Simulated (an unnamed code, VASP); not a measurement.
# Au in VASP and in the unnamed code

Contents of POSCAR:

```
Au
1.0
   -6.1865695243      6.1865695243      0.0000000000
   -6.1865695243      0.0000000000      6.1865695243
    0.0000000000      6.1865695243      6.1865695243
Au
27
Direct
    0.0000000000      0.0000000000      0.0000000000
    0.3333333333      0.0000000000      0.0000000000
    0.0000000000      0.3333333333      0.0000000000
    0.0000000000      0.0000000000      0.3333333333
    0.6666666667      0.0000000000      0.0000000000
    0.3333333333      0.3333333333      0.0000000000
    0.3333333333      0.0000000000      0.3333333333
    0.0000000000      0.6666666667      0.0000000000
    0.0000000000      0.3333333333      0.3333333333
    0.0000000000      0.0000000000      0.6666666667
    0.6666666667      0.3333333333      0.0000000000
    0.6666666667      0.0000000000      0.3333333333
    0.3333333333      0.6666666667      0.0000000000
    0.3333333333      0.3333333333      0.3333333333
    0.3333333333      0.0000000000      0.6666666667
    0.0000000000      0.6666666667      0.3333333333
    0.0000000000      0.3333333333      0.6666666667
    0.6666666667      0.6666666667      0.0000000000
    0.6666666667      0.3333333333      0.3333333333
    0.6666666667      0.0000000000      0.6666666667
    0.3333333333      0.6666666667      0.3333333333
    0.3333333333      0.3333333333      0.6666666667
    0.0000000000      0.6666666667      0.6666666667
    0.6666666667      0.6666666667      0.3333333333
    0.6666666667      0.3333333333      0.6666666667
    0.3333333333      0.6666666667      0.6666666667
    0.6666666667      0.6666666667      0.6666666667
```

Contents of INCAR.step1:

```
SYSTEM = Au
  PREC = Accurate
  ENCUT = 520
  ISMEAR = 0
  SIGMA = 0.1
  LREAL = Auto
  LASPH = .TRUE.
  NELM = 80
  NBANDS = 168
  GGA = PE
  ALGO = Normal
  EDIFF = 1E-4
  LWAVE = .TRUE.
  LCHARG = .FALSE.
  LUSENCCL = .FALSE.
```

The input INCAR.step2:

```
SYSTEM = Au
  PREC = Accurate
  ENCUT = 520
  EDIFF = 1E-6
  ISMEAR = 0
  SIGMA = 0.1
  LREAL = Auto
  LASPH = .TRUE.
  NELM = 80
  ALGO = Normal
  ISIF = 2
  LWAVE = .FALSE.
  LCHARG = .FALSE.
  METAGGA = R2SCAN
  LMIXTAU = .TRUE.
  NBANDS = 168
  ISTART = 1
  LUSENCCL = .FALSE.
```

The input KPOINTS:

```
regular mesh
0
G
  4 4 4
  0 0 0
```

Input for the unnamed code:

```yaml
crystal:
  lattice:
    - [-6.1865695243, 6.1865695243, 0.0]
    - [-6.1865695243, 0.0, 6.1865695243]
    - [0.0, 6.1865695243, 6.1865695243]
  atoms:
    - { symbol: Au, position: [0.0, 0.0, 0.0] }
    - { symbol: Au, position: [0.3333333333, 0.0, 0.0] }
    - { symbol: Au, position: [0.0, 0.3333333333, 0.0] }
    - { symbol: Au, position: [0.0, 0.0, 0.3333333333] }
    - { symbol: Au, position: [0.6666666667, 0.0, 0.0] }
    - { symbol: Au, position: [0.3333333333, 0.3333333333, 0.0] }
    - { symbol: Au, position: [0.3333333333, 0.0, 0.3333333333] }
    - { symbol: Au, position: [0.0, 0.6666666667, 0.0] }
    - { symbol: Au, position: [0.0, 0.3333333333, 0.3333333333] }
    - { symbol: Au, position: [0.0, 0.0, 0.6666666667] }
    - { symbol: Au, position: [0.6666666667, 0.3333333333, 0.0] }
    - { symbol: Au, position: [0.6666666667, 0.0, 0.3333333333] }
    - { symbol: Au, position: [0.3333333333, 0.6666666667, 0.0] }
    - { symbol: Au, position: [0.3333333333, 0.3333333333, 0.3333333333] }
    - { symbol: Au, position: [0.3333333333, 0.0, 0.6666666667] }
    - { symbol: Au, position: [0.0, 0.6666666667, 0.3333333333] }
    - { symbol: Au, position: [0.0, 0.3333333333, 0.6666666667] }
    - { symbol: Au, position: [0.6666666667, 0.6666666667, 0.0] }
    - { symbol: Au, position: [0.6666666667, 0.3333333333, 0.3333333333] }
    - { symbol: Au, position: [0.6666666667, 0.0, 0.6666666667] }
    - { symbol: Au, position: [0.3333333333, 0.6666666667, 0.3333333333] }
    - { symbol: Au, position: [0.3333333333, 0.3333333333, 0.6666666667] }
    - { symbol: Au, position: [0.0, 0.6666666667, 0.6666666667] }
    - { symbol: Au, position: [0.6666666667, 0.6666666667, 0.3333333333] }
    - { symbol: Au, position: [0.6666666667, 0.3333333333, 0.6666666667] }
    - { symbol: Au, position: [0.3333333333, 0.6666666667, 0.6666666667] }
    - { symbol: Au, position: [0.6666666667, 0.6666666667, 0.6666666667] }
basis:
  ecutwfc: 500
  xc_grid: 3
kpoints:
  mp_grid: { grid: [4, 4, 4], shift: [0.0, 0.0, 0.0] }
hamiltonian:
  xc: r2scan
scf:
  occupations: { method: gaussian, width: 0.1 }
output:
  forces: true
  stress: true
  eigenvalues: true
```

Alike in both runs: task single point; functional r2SCAN; k mesh 4 × 4 × 4; occupations gaussian, width 0.1 eV; no spin polarisation.

```csv
,VASP,unnamed code
version,VASP 6.6.1,unnamed code
potentials or method,"VASP PAW PBE potentials, release 64 (Au)","scalar-relativistic, plane waves, PAW"
plane-wave cutoff (eV),520,500
valence electrons in the cell,297,513
```

VASP gave:

- gap on the k mesh at the Fermi level (eV): none
- pressure (GPa): 0.5

Q: Estimate the unnamed code's values.

A: gap on the k mesh at the Fermi level (eV): none; pressure (GPa): 0.2.

VASP's potentials were made for PBE, not for r2SCAN. A gap of «none» marks a metal or a gap that the smearing closes. VASP's potentials hold 297 valence electrons a cell and the unnamed code's 513, so a difference there can come from the potentials and not from the codes.

Spin-orbit coupling is off throughout.

Time and hardware:

|  | VASP | unnamed code |
| --- | --- | --- |
| wall time | not given | 30 s |
| run on | 1 MPI rank | 8 threads |
| processor | AMD EPYC 7R13 (Zen 3) | Intel Xeon at 2.7 GHz |
| GPUs | 1 NVIDIA H100 GPU | none |
| launch command | `mpirun -np 1 vasp_std > vasp.out` | `dft run input.yaml --threads 8 --pin off --max-ram 20480MiB --backend cpu --events-out ev --progress --plain --runs-dir out` |

Each time is that of a single run on a host shared with other jobs, which can slow it. A run may also have computed things that aren't shown. The unnamed code was a development build.
